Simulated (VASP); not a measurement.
# InGaSe (P6_3/mmc) in VASP: single point with PBE

Aim: the single point of InGaSe with PBE.

Everything below comes from runs of VASP 6.6.1. Logs are shortened: lines on timing, memory, paths and dates and some standing lists are left out, and cuts for length are marked.

## (1) The cell of the first run

Symmetry: P6_3/mmc, No. 194, hexagonal system. Conventional cell: a = 4.539 Å, b = 4.539 Å, c = 9.392 Å, α = 90.00°, β = 90.00°, γ = 120.00°. In (site symmetry -3m) has 6 Se at 3.52 Å and 6 Ga at 3.52 Å and 8 In at 4.54 to 4.70 Å within 4.7 Å. Ga (site symmetry -6m2) has 3 Se at 2.62 Å and 6 In at 3.52 Å within 3.6 Å. Within 3.6 Å of Se (site symmetry -6m2) lie 3 Ga at 2.62 Å and 6 In at 3.52 Å.

The cell was generated, and may not be a known phase.

## (2) Single point, PBE

The input, INCAR:

```
SYSTEM = InGaSe
PREC = Accurate
ENCUT = 500
EDIFF = 1E-6
ISMEAR = 0
SIGMA = 0.15
LREAL = .False.
LASPH = .True.
NELM = 120
ALGO = Normal
ISIF = 2
LWAVE = .False.
LCHARG = .False.
GGA = PE
NBANDS = 41
GGA_COMPAT = .False.
```

The input, KPOINTS:

```
Automatic mesh
0
Gamma
  3 3 2
  0 0 0
```

The input, POSCAR:

```
InGaSe
1.0
    4.5385436566      0.0000000000      0.0000000000
   -2.2692718283      3.9304941028      0.0000000000
    0.0000000000      0.0000000000      9.3917974530
In Ga Se
2 2 2
Direct
    0.0000000000      0.0000000000      0.0000000000
    0.0000000000      0.0000000000      0.5000000000
    0.3333333333      0.6666666667      0.7500000000
    0.6666666667      0.3333333333      0.2500000000
    0.3333333333      0.6666666667      0.2500000000
    0.6666666667      0.3333333333      0.7500000000
```

Potentials or basis: VASP PAW PBE potentials, release 64 (In_d, Ga_d, Se).

Launch:

```
$ cat potpaw_PBE.64/In_d/POTCAR potpaw_PBE.64/Ga_d/POTCAR potpaw_PBE.64/Se/POTCAR > POTCAR
$ mpirun -np 1 vasp_std > vasp.out
```

OUTCAR:

```text
SYSTEM = InGaSe
   PREC = Accurate
   ENCUT = 500
   EDIFF = 1E-6
   ISMEAR = 0
   LREAL = .False.
   LASPH = .True.
   NELM = 120
   ISIF = 2
   GGA = PE

 ion  position               nearest neighbor table
   1  0.000  0.000  0.000-
   2  0.000  0.000  0.500-
   3  0.333  0.667  0.750-   6 2.62   6 2.62   6 2.62
   4  0.667  0.333  0.250-   5 2.62   5 2.62   5 2.62
   5  0.333  0.667  0.250-   4 2.62   4 2.62   4 2.62
   6  0.667  0.333  0.750-   3 2.62   3 2.62   3 2.62

  LATTYP: Found a hexagonal cell.
 ALAT       =     4.5385436566
 C/A-ratio  =     2.0693416575

  Lattice vectors:

 A1 = (   4.5385436566,   0.0000000000,   0.0000000000)
 A2 = (  -2.2692718283,   3.9304941028,   0.0000000000)
 A3 = (   0.0000000000,   0.0000000000,   9.3917974530)

Analysis of symmetry for initial positions (statically):
=====================================================================
 Subroutine PRICEL returns:
 Original cell was already a primitive cell.

 Routine SETGRP: Setting up the symmetry group for a
 hexagonal supercell.

 Subroutine GETGRP returns: Found 24 space group operations
 (whereof 12 operations were pure point group operations)
 out of a pool of 24 trial point group operations.

The static configuration has the point symmetry D_3d.
 The point group associated with its full space group is D_6h.

Analysis of symmetry for dynamics (positions and initial velocities):
=====================================================================
 Subroutine PRICEL returns:
 Original cell was already a primitive cell.

 Routine SETGRP: Setting up the symmetry group for a
 hexagonal supercell.

 Subroutine GETGRP returns: Found 24 space group operations
 (whereof 12 operations were pure point group operations)
 out of a pool of 24 trial point group operations.

The dynamic configuration has the point symmetry D_3d.
 The point group associated with its full space group is D_6h.

 Subroutine INISYM returns: Found 24 space group operations
 (whereof 12 operations are pure point group operations),
 and found     1 'primitive' translations

----------------------------------------------------------------------------------------

[... 79 lines left out ...]
   ENCUT  =  500.0 eV  36.75 Ry    6.06 a.u.   8.27  8.27 17.12*2*pi/ulx,y,z
   NELM   =    120;   NELMIN=  2; NELMDL= -5     # of ELM steps
   EDIFF  = 0.1E-05   stopping-criterion for ELM
   LREAL  =      F    real-space projection
   EDIFFG = 0.1E-04   stopping-criterion for IOM
   NSW    =      0    number of steps for IOM
   IBRION =     -1    ionic relax: 0-MD 1-quasi-New 2-CG
   NFREE  =      0    steps in history (QN), initial steepest desc. (CG)
   ISIF   =      2    stress and relaxation
   ISYM   =      2    0-nonsym 1-usesym 2-fastsym
   POTIM  = 0.5000    time-step for ionic-motion
   TEBEG  =    0.0;   TEEND  =   0.0 temperature during run
   PSTRESS=    0.0 pullay stress
   NELECT =      64.0000    total number of electrons
   NUPDOWN=      -1.0000    fix difference up-down
   EMIN   =  10.00;   EMAX   =-10.00  energy-range for DOS
   EFERMI =   0.00;   METHOD = LEGACY
   ISMEAR =     0;   SIGMA  =   0.15  broadening in eV -4-tet -1-fermi 0-gaus
   EFERMI_NEDOS =   21; number of points for ismear=-14 and -15
   IALGO  =     38    algorithm
   IMIX   =      4    mixing-type and parameters
     AMIX     =   0.40;   BMIX     =  1.00
     AMIX_MAG =   1.60;   BMIX_MAG =  1.00
  volume/ion in A,a.u.               =      27.92       188.43
  Fermi-wavevector in a.u.,A,eV,Ry     =   1.187857  2.244724 19.197867  1.411003
  Thomas-Fermi vector in A             =   2.323999
   LORBIT       =      0    0 simple, 1 ext, 2 COOP (PROOUT), +10 PAW based schemes
   GGA     = PE    functional components
   LHFCALC =     F    Hartree Fock is set to
   AEXX    =    0.0000 exact exchange contribution
   IVDW    =     0    specifies the selected vdW correction
   LEPSILON=     F    determine dielectric tensor
   LRPA    =     F    only Hartree local field effects (RPA)
 non-spin polarized calculation
 Gauss-broadening in eV      SIGMA  =   0.15
  energy-cutoff  :      500.00
  volume of cell :      167.54
 maximum number of plane-waves:      4282
 NGX is ok and might be reduce to    36

 number of electron      64.0000003 magnetization

 Free energy of the ion-electron system (eV)
  ---------------------------------------------------
  ext. energy  EPLUGINS =         0.00000000
  ---------------------------------------------------
  free energy    TOTEN  =       -18.50759709 eV

  energy without entropy =      -18.49844782  energy(sigma->0) =      -18.50302246

 E-fermi :   4.4729     XC(G=0):  -9.2525

 val. band max:        4.2921578776   @ k =   0.3333   0.3333   0.0000
 cond. band min:       4.6731556063   @ k =   0.3333  -0.0000   0.0000
 fundamental gap:      0.3809977287
 Fermi energy:         4.4728572684

 k-point     1 :       0.0000    0.0000    0.0000
  band No.  band energies     occupation
      1     -10.7578      2.00000
      2     -10.7518      2.00000
      3     -10.6553      2.00000
      4     -10.6553      2.00000
      5     -10.6475      2.00000
      6     -10.6475      2.00000
[... 253 lines left out ...]
     40       7.2631      0.00000
     41       9.6153      0.00000

------------------------ aborting loop because EDIFF is reached ----------------------------------------

  FORCE on cell =-STRESS in cart. coord.  units (eV):
  Direction    XX          YY          ZZ          XY          YZ          ZX
  --------------------------------------------------------------------------------------
  -------------------------------------------------------------------------------------
  Total       -0.0012749     -0.0012749      0.7787054      0.0000000     -0.0000000      0.0000000
  in kB       -0.0121920     -0.0121920      7.4468290      0.0000000     -0.0000000      0.0000000
  external PRESSURE =       2.4741483 kB  Pullay stress =       0.0000000 kB

 VOLUME and BASIS-vectors are now :
 -----------------------------------------------------------------------------
  energy-cutoff  :      500.00
  volume of cell :      167.54
      direct lattice vectors                 reciprocal lattice vectors
     4.538543657  0.000000000  0.000000000     0.220334996  0.127210469  0.000000000
    -2.269271828  3.930494103  0.000000000     0.000000000  0.254420939  0.000000000
     0.000000000  0.000000000  9.391797453     0.000000000  0.000000000  0.106475891

 POSITION                                       TOTAL-FORCE (eV/Angst)
 -----------------------------------------------------------------------------------
      0.00000      0.00000      0.00000        -0.000000      0.000000      0.000000
      0.00000      0.00000      4.69590        -0.000000      0.000000      0.000000
     -0.00000      2.62033      7.04385         0.000000      0.000000     -0.000000
      2.26927      1.31016      2.34795        -0.000000      0.000000      0.000000
     -0.00000      2.62033      2.34795        -0.000000     -0.000000      0.000000
      2.26927      1.31016      7.04385         0.000000     -0.000000      0.000000
 -----------------------------------------------------------------------------------
    total drift:                               -0.000000      0.000000     -0.000000

  FREE ENERGIE OF THE ION-ELECTRON SYSTEM (eV)
  ---------------------------------------------------
  free  energy   TOTEN  =       -18.5075970892 eV

  energy  without entropy=      -18.4984478214  energy(sigma->0) =      -18.50302246
```

stdout:

```text
POSCAR found type information on POSCAR InGaSe
 POSCAR found :  3 types and       6 ions
 scaLAPACK will be used
 LDA part: xc-table for (Slater+PW92), standard interpolation
 POSCAR, INCAR and KPOINTS ok, starting setup
 FFT: planning ... GRIDC
 FFT: planning ... GRID_SOFT
 FFT: planning ... GRID
 WAVECAR not read
 entering main loop
```

Wall time 84 s (1 thread of Intel Xeon 8481C, shared host); peak memory 0.29 GiB.

Results:

```yaml
Free_energy: -18.5076 eV
Pressure: 0.2 GPa
Band_gap_on_the_k_mesh: 0.38 eV (least direct gap 0.79 eV)
```

Caveat: the k points lie up to 0.53 Å⁻¹ apart; spin-orbit coupling is left out, which moves the levels of the heavy elements.
